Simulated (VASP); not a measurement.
# SnO2 (R3m) in VASP: further runs

Runs on SnO2. Level: LDA. Tasks: single point.

Everything below comes from runs of VASP 6.6.1. Logs are shortened: lines on timing, memory, paths and dates and some standing lists are left out, and cuts for length are marked.

**1. The cell of the first run**

The typed cell holds 12 atoms: a = 5.517 Å, b = 5.517 Å, c = 5.517 Å, α = 68.61°, β = 68.61°, γ = 68.61°.

**2. Single point, LDA**

Contents of INCAR:

```
SYSTEM = SnO2
  PREC = Accurate
  ENCUT = 520
  EDIFF = 1E-6
  ISMEAR = 0
  SIGMA = 0.05
  LREAL = .False.
  LASPH = .True.
  NELM = 60
  ALGO = Normal
  ISIF = 2
  LWAVE = .False.
  LCHARG = .False.
  GGA = CA
  NBANDS = 64
```

Contents of KPOINTS:

```
regular mesh
0
Gamma
  6 6 6
  0 0 0
```

Contents of POSCAR:

```
SnO2
1.0
    3.1092000000      1.7950974570      4.1890333333
   -3.1092000000      1.7950974570      4.1890333333
    0.0000000000     -3.5901949139      4.1890333333
Sn O
4 8
Direct
    0.8645353782      0.8645353782      0.8645353782
    0.3648691645      0.3648691645      0.8648751974
    0.3648691645      0.8648751974      0.3648691645
    0.8648751974      0.3648691645      0.3648691645
    0.1199116729      0.6196051221      0.6196051221
    0.6196051221      0.1199116729      0.6196051221
    0.6196051221      0.6196051221      0.1199116729
    0.6099370359      0.6099370359      0.6099370359
    0.1198492242      0.1198492242      0.1198492242
    0.1096932183      0.1096932183      0.6100024814
    0.1096932183      0.6100024814      0.1096932183
    0.6100024814      0.1096932183      0.1096932183
```

Potentials or basis: VASP PAW LDA potentials, release 64 (Sn_d, O).

The run is started by

```
$ cat potpaw_LDA.64/Sn_d/POTCAR potpaw_LDA.64/O/POTCAR > POTCAR
$ mpirun -np 1 vasp_std > vasp.out
```

OUTCAR:

```text
SYSTEM = SnO2
   PREC = Accurate
   ENCUT = 520
   EDIFF = 1E-6
   ISMEAR = 0
   LREAL = .False.
   LASPH = .True.
   NELM = 60
   ISIF = 2
   GGA = CA

 ion  position               nearest neighbor table
   1  0.865  0.865  0.865-   5 2.05   6 2.05   7 2.05  11 2.05  12 2.05  10 2.05   2 3.11   2 3.11
                             3 3.11   4 3.11   3 3.11   4 3.11
   2  0.365  0.365  0.865-  11 2.05  12 2.05   9 2.05   8 2.05   5 2.05   6 2.05   3 3.11   4 3.11
                             1 3.11   1 3.11   4 3.11   3 3.11
   3  0.365  0.865  0.365-  10 2.05  12 2.05   9 2.05   8 2.05   7 2.05   5 2.05   4 3.11   2 3.11
                             1 3.11   1 3.11   4 3.11   2 3.11
   4  0.865  0.365  0.365-  10 2.05  11 2.05   9 2.05   8 2.05   7 2.05   6 2.05   3 3.11   2 3.11
                             1 3.11   1 3.11   3 3.11   2 3.11
   5  0.120  0.620  0.620-   1 2.05   2 2.05   3 2.05
   6  0.620  0.120  0.620-   1 2.05   2 2.05   4 2.05
   7  0.620  0.620  0.120-   1 2.05   3 2.05   4 2.05
   8  0.610  0.610  0.610-   3 2.05   4 2.05   2 2.05
   9  0.120  0.120  0.120-   3 2.05   4 2.05   2 2.05
  10  0.110  0.110  0.610-   3 2.05   4 2.05   1 2.05
  11  0.110  0.610  0.110-   2 2.05   4 2.05   1 2.05
  12  0.610  0.110  0.110-   2 2.05   3 2.05   1 2.05

  LATTYP: Found a trigonal (rhomboedric) cell.
 ALAT       =     5.5170191034
 COS(alpha) =     0.3647885202

  Lattice vectors:

 A1 = (   3.1092000000,   1.7950974570,   4.1890333333)
 A2 = (  -3.1092000000,   1.7950974570,   4.1890333333)
 A3 = (   0.0000000000,  -3.5901949139,   4.1890333333)

Analysis of symmetry for initial positions (statically):
=====================================================================
 Subroutine PRICEL returns:
 Original cell was already a primitive cell.

 Routine SETGRP: Setting up the symmetry group for a
 trigonal (rhombohedral) supercell.

 Subroutine GETGRP returns: Found  6 space group operations
 (whereof  6 operations were pure point group operations)
 out of a pool of 12 trial point group operations.

The static configuration has the point symmetry C_3v.

Analysis of symmetry for dynamics (positions and initial velocities):
=====================================================================
 Subroutine PRICEL returns:
 Original cell was already a primitive cell.

 Routine SETGRP: Setting up the symmetry group for a
 trigonal (rhombohedral) supercell.

 Subroutine GETGRP returns: Found  6 space group operations
 (whereof  6 operations were pure point group operations)
 out of a pool of 12 trial point group operations.

The dynamic configuration has the point symmetry C_3v.

 Subroutine INISYM returns: Found  6 space group operations
 (whereof  6 operations are pure point group operations),
 and found     1 'primitive' translations

----------------------------------------------------------------------------------------

                                     Primitive cell

  volume of cell :     140.2819

  direct lattice vectors                    reciprocal lattice vectors
     3.109200000  1.795097457  4.189033333     0.160813071  0.092845470  0.079572853
    -3.109200000  1.795097457  4.189033333    -0.160813071  0.092845470  0.079572853
     0.000000000 -3.590194914  4.189033333     0.000000000 -0.185690940  0.079572853

  length of vectors
     5.517019103  5.517019103  5.517019103     0.202022187  0.202022187  0.202022187

  position of ions in fractional coordinates (direct lattice)
     0.864535378  0.864535378  0.864535378
     0.364869164  0.364869164  0.864875197
     0.364869164  0.864875197  0.364869164
     0.864875197  0.364869164  0.364869164
     0.119911673  0.619605122  0.619605122
     0.619605122  0.119911673  0.619605122
     0.619605122  0.619605122  0.119911673
     0.609937036  0.609937036  0.609937036
     0.119849224  0.119849224  0.119849224
     0.109693218  0.109693218  0.610002481
     0.109693218  0.610002481  0.109693218
     0.610002481  0.109693218  0.109693218

  ion indices of the primitive-cell ions
   primitive index   ion index
                 1           1
                 2           2
                 3           3
                 4           4
                 5           5
                 6           6
                 7           7
                 8           8
                 9           9
                10          10
                11          11
                12          12

----------------------------------------------------------------------------------------

 KPOINTS: regular mesh

Automatic generation of k-mesh.
 Grid dimensions read from file:
 generate k-points for:    6    6    6

 Generating k-lattice:

  Cartesian coordinates                     Fractional coordinates (reciprocal lattice)
     0.026802178  0.015474245  0.013262142     0.166666667  0.000000000  0.000000000
    -0.026802178  0.015474245  0.013262142     0.000000000  0.166666667  0.000000000
     0.000000000 -0.030948490  0.013262142    -0.000000000 -0.000000000  0.166666667

  Length of vectors
     0.033670364  0.033670364  0.033670364

  Shift w.r.t. Gamma in fractional coordinates (k-lattice)
     0.000000000  0.000000000  0.000000000

 Subroutine IBZKPT returns following result:
 ===========================================

 Found     32 irreducible k-points:

 Following reciprocal coordinates:
            Coordinates               Weight
  0.000000  0.000000  0.000000      1.000000
  0.166667  0.000000  0.000000      6.000000
  0.333333 -0.000000  0.000000      6.000000
  0.500000  0.000000  0.000000      3.000000
  0.166667  0.166667  0.000000      6.000000
  0.333333  0.166667  0.000000     12.000000
[... 16 lines left out ...]
  0.500000  0.500000  0.166667      6.000000
 -0.333333  0.500000  0.166667     12.000000
 [... further k-points ...]
   k-points           NKPTS =     32   k-points in BZ     NKDIM =     32   number of bands    NBANDS=     64
   number of dos      NEDOS =    301   number of ions     NIONS =     12
   total plane-waves  NPLWV =  74088
   dimension x,y,z NGX =    42 NGY =   42 NGZ =   42
   dimension x,y,z NGXF=    84 NGYF=   84 NGZF=   84
   ions per type =               4   8
   NGX,Y,Z   is equivalent  to a cutoff of  12.66, 12.66, 12.66 a.u.
   NGXF,Y,Z  is equivalent  to a cutoff of  25.31, 25.31, 25.31 a.u.
 SYSTEM =  SnO2
   PREC   = accura    normal or accurate (medium, high low for compatibility)
   ISTART =      0    job   : 0-new  1-cont  2-samecut
   ICHARG =      2    charge: 1-file 2-atom 10-const
   ISPIN  =      1    spin polarized calculation?
   LNONCOLLINEAR =      F non collinear calculations
   LSORBIT =      F    spin-orbit coupling
   LASPH  =      T    aspherical Exc in radial PAW
   ENCUT  =  520.0 eV  38.22 Ry    6.18 a.u.  10.26 10.26 10.26*2*pi/ulx,y,z
   NELM   =     60;   NELMIN=  2; NELMDL= -5     # of ELM steps
   EDIFF  = 0.1E-05   stopping-criterion for ELM
   LREAL  =      F    real-space projection
   EDIFFG = 0.1E-04   stopping-criterion for IOM
   NSW    =      0    number of steps for IOM
   IBRION =     -1    ionic relax: 0-MD 1-quasi-New 2-CG
   NFREE  =      0    steps in history (QN), initial steepest desc. (CG)
   ISIF   =      2    stress and relaxation
   ISYM   =      2    0-nonsym 1-usesym 2-fastsym
   POTIM  = 0.5000    time-step for ionic-motion
   TEBEG  =    0.0;   TEEND  =   0.0 temperature during run
   PSTRESS=    0.0 pullay stress
   NELECT =     104.0000    total number of electrons
   NUPDOWN=      -1.0000    fix difference up-down
   EMIN   =  10.00;   EMAX   =-10.00  energy-range for DOS
   EFERMI =   0.00;   METHOD = LEGACY
   ISMEAR =     0;   SIGMA  =   0.05  broadening in eV -4-tet -1-fermi 0-gaus
   EFERMI_NEDOS =   21; number of points for ismear=-14 and -15
   IALGO  =     38    algorithm
   IMIX   =      4    mixing-type and parameters
     AMIX     =   0.40;   BMIX     =  1.00
     AMIX_MAG =   1.60;   BMIX_MAG =  1.00
  volume/ion in A,a.u.               =      11.69        78.89
  Fermi-wavevector in a.u.,A,eV,Ry     =   1.481672  2.799954 29.869569  2.195351
  Thomas-Fermi vector in A             =   2.595553
   LORBIT       =      0    0 simple, 1 ext, 2 COOP (PROOUT), +10 PAW based schemes
   GGA     = CA    functional components
   LHFCALC =     F    Hartree Fock is set to
   AEXX    =    0.0000 exact exchange contribution
   IVDW    =     0    specifies the selected vdW correction
   LEPSILON=     F    determine dielectric tensor
   LRPA    =     F    only Hartree local field effects (RPA)
 non-spin polarized calculation
 Gauss-broadening in eV      SIGMA  =   0.05
  energy-cutoff  :      520.00
  volume of cell :      140.28
 maximum number of plane-waves:      3813
 NGX is ok and might be reduce to    42

 number of electron     104.0000024 magnetization

 Free energy of the ion-electron system (eV)
  ---------------------------------------------------
  ext. energy  EPLUGINS =         0.00000000
  ---------------------------------------------------
  free energy    TOTEN  =       -81.78250414 eV

  energy without entropy =      -81.78250414  energy(sigma->0) =      -81.78250414

 E-fermi :   5.9829     XC(G=0): -11.8450

 val. band max:        5.7606714912   @ k =   0.0000   0.0000   0.0000
 cond. band min:       8.0403046136   @ k =   0.0000   0.0000   0.0000
 fundamental gap:      2.2796331224
 Fermi energy:         5.9829352346

 k-point     1 :       0.0000    0.0000    0.0000
  band No.  band energies     occupation
      1     -15.2036      2.00000
      2     -15.2035      2.00000
      3     -15.2035      2.00000
      4     -14.5268      2.00000
      5     -14.0850      2.00000
      6     -14.0850      2.00000
[... 56 lines left out ...]
     63      17.2270      0.00000
     64      17.3264      0.00000

 k-point     2 :       0.1667    0.0000    0.0000
  band No.  band energies     occupation
      1     -15.1532      2.00000
      2     -15.1532      2.00000
      3     -15.1450      2.00000
      4     -14.4695      2.00000
      5     -14.1653      2.00000
      6     -14.0623      2.00000
[... 56 lines left out ...]
     63      17.0423      0.00000
     64      17.0550      0.00000

 k-point     3 :       0.3333   -0.0000    0.0000
  band No.  band energies     occupation
      1     -15.0211      2.00000
      2     -15.0211      2.00000
      3     -14.9772      2.00000
      4     -14.4627      2.00000
      5     -14.2370      2.00000
      6     -14.2301      2.00000
[... 1396 lines left out ...]
     63      15.9767      0.00000
     64      16.3960      0.00000

 k-point    24 :      -0.3333    0.5000    0.1667
  band No.  band energies     occupation
      1     -14.9037      2.00000
      2     -14.8976      2.00000
      3     -14.8543      2.00000
      4     -14.5969      2.00000
      5     -14.4783      2.00000
      6     -14.2415      2.00000
[... 56 lines left out ...]
     63      15.9681      0.00000
     64      16.1177      0.00000

 [... further k-points ...]

------------------------ aborting loop because EDIFF is reached ----------------------------------------

  FORCE on cell =-STRESS in cart. coord.  units (eV):
  Direction    XX          YY          ZZ          XY          YZ          ZX
  --------------------------------------------------------------------------------------
  -------------------------------------------------------------------------------------
  Total       15.5614792     15.5614792      4.8016759      0.0000000      0.0000000      0.0000000
  in kB      177.7295748    177.7295749     54.8405331      0.0000000      0.0000000      0.0000000
  external PRESSURE =     136.7665609 kB  Pullay stress =       0.0000000 kB

 VOLUME and BASIS-vectors are now :
 -----------------------------------------------------------------------------
  energy-cutoff  :      520.00
  volume of cell :      140.28
      direct lattice vectors                 reciprocal lattice vectors
     3.109200000  1.795097457  4.189033333     0.160813071  0.092845470  0.079572853
    -3.109200000  1.795097457  4.189033333    -0.160813071  0.092845470  0.079572853
     0.000000000 -3.590194914  4.189033333     0.000000000 -0.185690940  0.079572853

 POSITION                                       TOTAL-FORCE (eV/Angst)
 -----------------------------------------------------------------------------------
      0.00000      0.00000     10.86470         0.000000      0.000000      0.002627
      0.00000     -1.79512      6.67989         0.000000      0.000663     -0.001198
     -1.55462      0.89756      6.67989         0.000574     -0.000331     -0.001198
      1.55462      0.89756      6.67989        -0.000574     -0.000331     -0.001198
     -1.55365     -0.89700      5.69341         0.001673      0.000966     -0.487537
      1.55365     -0.89700      5.69341        -0.001673      0.000966     -0.487537
      0.00000      1.79400      5.69341         0.000000     -0.001932     -0.487537
      0.00000      0.00000      7.66514         0.000000      0.000000      0.486197
      0.00000      0.00000      1.50616         0.000000     -0.000000     -0.490936
      0.00000     -1.79621      3.47434         0.000000     -0.001812      0.489440
     -1.55556      0.89810      3.47434        -0.001570      0.000906      0.489440
      1.55556      0.89810      3.47434         0.001570      0.000906      0.489440
 -----------------------------------------------------------------------------------
    total drift:                                0.000000     -0.000001     -0.001816

  FREE ENERGIE OF THE ION-ELECTRON SYSTEM (eV)
  ---------------------------------------------------
  free  energy   TOTEN  =       -81.7825041441 eV

  energy  without entropy=      -81.7825041441  energy(sigma->0) =      -81.78250414
```

Wall time 7.1 min (1 thread of Intel Xeon 8481C, shared host); peak memory 0.34 GiB.

What came out:

| Quantity | Value |
| --- | --- |
| Free energy | -81.7825 eV |
| Pressure | 13.7 GPa |
| Largest force | 0.491 eV/Å |
| Band gap on the k mesh | 2.28 eV |

Forces in eV/Å, atoms in the order of the input:
```
Sn   0.000  0.000  0.003
Sn   0.000  0.001 -0.001
Sn   0.001  0.000 -0.001
Sn  -0.001  0.000 -0.001
O    0.002  0.001 -0.488
O   -0.002  0.001 -0.488
O    0.000 -0.002 -0.488
O    0.000  0.000  0.486
O    0.000  0.000 -0.491
O    0.000 -0.002  0.489
O   -0.002  0.001  0.489
O    0.002  0.001  0.489
```

Levels at points of the mesh, in eV from the valence-band top:
```tsv
k point	band 48	band 49	band 50	band 51	band 52	band 53	band 54	band 55	band 56	band 57
(0.00, 0.00, 0.00)	-0.51	-0.04	0.00	0.00	0.00	2.28	5.46	5.46	5.46	5.66
(0.50, 0.00, 0.00)	-0.65	-0.44	-0.43	-0.07	-0.07	4.93	4.93	6.51	6.51	7.04
(0.50, 0.50, 0.00)	-0.87	-0.71	-0.71	-0.16	-0.16	5.38	5.38	6.52	6.52	8.00
(0.50, 0.50, 0.50)	-0.98	-0.98	-0.97	-0.97	-0.97	4.29	6.19	6.19	6.19	6.20
```

Caveat: the stress differs along the axes, from 5 to 18 GPa; spin-orbit coupling is left out, which moves the levels of the heavy elements.

**3. Single point, LDA**

This run uses another cell than the first one, of 11.76 Å³/atom.

Contents of INCAR:

```
SYSTEM = SnO2
ALGO = Normal
EDIFF = 1E-7
ENCUT = 520
GGA = CA
ISIF = 2
ISMEAR = 0
LASPH = .True.
LCHARG = .True.
LELF = .True.
LREAL = .False.
LVHAR = .True.
LWAVE = .False.
NBANDS = 64
NELM = 100
PREC = Accurate
SIGMA = 0.05
```

Contents of KPOINTS:

```
k-points
0
Gamma
  6 6 6
  0 0 0
```

Edit POSCAR of step 2 so:

```diff
@@ -2,5 +2,5 @@
 1.0
-    3.1092000000      1.7950974570      4.1890333333
-   -3.1092000000      1.7950974570      4.1890333333
-    0.0000000000     -3.5901949139      4.1890333333
+    3.1573000000      1.8228680049      4.0868653298
+   -3.1573000000      1.8228680049      4.0868653298
+    0.0000000000     -3.6457360098      4.0868653298
 Sn O
```

Potentials or basis: VASP PAW LDA potentials, release 64 (Sn_d, O).

The run is started by

```
$ cat potpaw_LDA.64/Sn_d/POTCAR potpaw_LDA.64/O/POTCAR > POTCAR
$ mpirun -np 1 vasp_std > vasp.out
```

It took 8.3 min on 1 thread of Intel Xeon 8481C, shared host; peak memory 0.34 GiB.

It converged, with:

```yaml
Free_energy: -82.0618 eV
Pressure: 9.0 GPa
Largest_force: 0.432 eV/Å
Band_gap_on_the_k_mesh: 1.97 eV
```

Forces in eV/Å, atoms in the order of the input:
```
Sn   0.000  0.000  0.003
Sn   0.000 -0.001 -0.001
Sn  -0.001  0.000 -0.001
Sn   0.001  0.000 -0.001
O    0.001  0.001 -0.430
O   -0.001  0.001 -0.430
O    0.000 -0.001 -0.430
O    0.000  0.000  0.430
O    0.000  0.000 -0.432
O    0.000 -0.001  0.431
O   -0.001  0.000  0.431
O    0.001  0.000  0.431
```

Stress tensor (GPa, compression positive):
```
11.13  0.00  0.00
 0.00 11.13  0.00
 0.00  0.00  4.67
```

Levels at points of the mesh, in eV from the valence-band top:
| k point | band 48 | band 49 | band 50 | band 51 | band 52 | band 53 | band 54 | band 55 | band 56 | band 57 |
| --- | --- | --- | --- | --- | --- | --- | --- | --- | --- | --- |
| (0.00, 0.00, 0.00) | -0.53 | -0.01 | -0.01 | -0.01 | 0.00 | 1.97 | 5.16 | 5.16 | 5.16 | 5.45 |
| (0.50, 0.00, 0.00) | -0.63 | -0.38 | -0.38 | -0.07 | -0.06 | 4.62 | 4.63 | 6.20 | 6.20 | 6.73 |
| (0.50, 0.50, 0.00) | -0.96 | -0.66 | -0.66 | -0.16 | -0.16 | 5.11 | 5.11 | 6.19 | 6.19 | 7.76 |
| (0.50, 0.50, 0.50) | -1.11 | -1.11 | -1.07 | -1.07 | -1.07 | 4.13 | 5.94 | 5.94 | 5.94 | 6.12 |

Caveat: the stress differs along the axes, from 5 to 11 GPa; spin-orbit coupling is left out, which moves the levels of the heavy elements.
